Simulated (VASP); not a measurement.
A run of VASP 6.6.1:

POSCAR

```
ZrH
1.0
    3.0515838224      0.0000000000      0.0000000000
    0.0000000000      3.0515838224      0.0000000000
    0.0000000000      0.0000000000      5.5874955251
Zr H
2 2
Direct
    0.0000000000      0.5000000000      0.0000000000
    0.5000000000      0.0000000000      0.5000000000
    0.0000000000      0.0000000000      0.7500000000
    0.0000000000      0.0000000000      0.2500000000
```

File INCAR.step1:

```
SYSTEM = ZrH
PREC = Accurate
ENCUT = 520
ISMEAR = 0
SIGMA = 0.15
LREAL = .FALSE.
LASPH = .TRUE.
NELM = 100
NBANDS = 21
GGA = PE
ALGO = Normal
EDIFF = 1E-4
LWAVE = .TRUE.
LCHARG = .FALSE.
```

File INCAR.step2:

```
SYSTEM = ZrH
PREC = Accurate
ENCUT = 520
EDIFF = 1E-6
ISMEAR = 0
SIGMA = 0.15
LREAL = .FALSE.
LASPH = .TRUE.
NELM = 100
ALGO = Normal
ISIF = 2
LWAVE = .FALSE.
LCHARG = .TRUE.
METAGGA = R2SCAN
LMIXTAU = .TRUE.
LELF = .TRUE.
LVHAR = .TRUE.
NBANDS = 21
ISTART = 1
```

File KPOINTS:

```
Automatic mesh
0
G
  16 16 12
  0 0 0
```

Potentials or basis: VASP PAW PBE potentials, release 64 (Zr_sv, H).

Run with:

```sh
$ cat potpaw_PBE.64/Zr_sv/POTCAR potpaw_PBE.64/H/POTCAR > POTCAR
$ cp INCAR.step1 INCAR
$ mpirun -np 1 vasp_std > vasp.out
$ cp INCAR.step2 INCAR
$ mpirun -np 1 vasp_std > vasp.out
```

Hardware: 1 thread of Intel(R) Xeon(R) Platinum 8488C (Sapphire Rapids), with other jobs on the host.

Q: How long does it take, and how much memory?

A: Wall time 7.4 min on 1 thread of Intel(R) Xeon(R) Platinum 8488C (Sapphire Rapids), with other jobs on the host, peak memory 0.4 GiB. Counts: k points 315.
